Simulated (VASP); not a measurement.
CdTe: single point with PBE+D3(BJ)

The system is CdTe, a slab with vacuum.

```
Cd Te
1.0
     4.67955    0.00000    0.00000
    -2.33977    4.05261    0.00000
     0.00000    0.00000   18.55990
Cd Te
2 2
Direct
  0.33333 0.66667 0.27389
  0.33333 0.66667 0.44425
  0.66667 0.33333 0.24246
  0.00000 0.00000 0.47565
```

This cell differs from its parent crystal: layers slid over each other, then relaxed in part.

```json
{"Program": "VASP 6.6.1", "Task": "single point", "Functional": "PBE", "Dispersion": "D3(BJ)", "Potentials or basis": "VASP PAW PBE potentials, release 64 (Cd, Te)", "Cutoff": "400 eV", "k mesh": "6 × 6 × 1", "Occupations": "gaussian, width 0.05 eV", "Spin": "no spin polarisation", "Dipole correction": "yes", "Further INCAR settings": "ALGO = Normal; EDIFF = 1e-06; NBANDS = 26; NELMDL = -8"}
```

| Property | Result |
| --- | --- |
| Largest force | 0.008 eV/Å |
| Band gap on the k mesh | 1.06 eV |
| Dispersion energy per atom | -0.229 eV |

Forces in eV/Å, atoms in the order of the input:
```
Cd   0.000  0.000  0.003
Cd   0.000  0.000 -0.004
Te   0.000  0.000 -0.008
Te   0.000  0.000  0.008
```

Levels at points of the mesh, in eV from the valence-band top:
```csv
k point,band 14,band 15,band 16,band 17,band 18,band 19,band 20,band 21,band 22,band 23
"(0.00, 0.00, 0.00)",-0.53,-0.08,-0.08,0.00,0.00,1.06,1.55,4.45,4.98,4.98
"(0.50, 0.00, 0.00)",-3.46,-1.24,-0.96,-0.52,-0.40,1.48,3.03,3.48,4.97,6.86
```

It took 64 s on 1 thread of Intel Xeon 8481C, with other jobs on the host, peak memory 0.36 GiB.

Caveat: the cell differs from its parent crystal (layers slid over each other, then relaxed in part); spin-orbit coupling is left out, which moves the levels of the heavy elements.
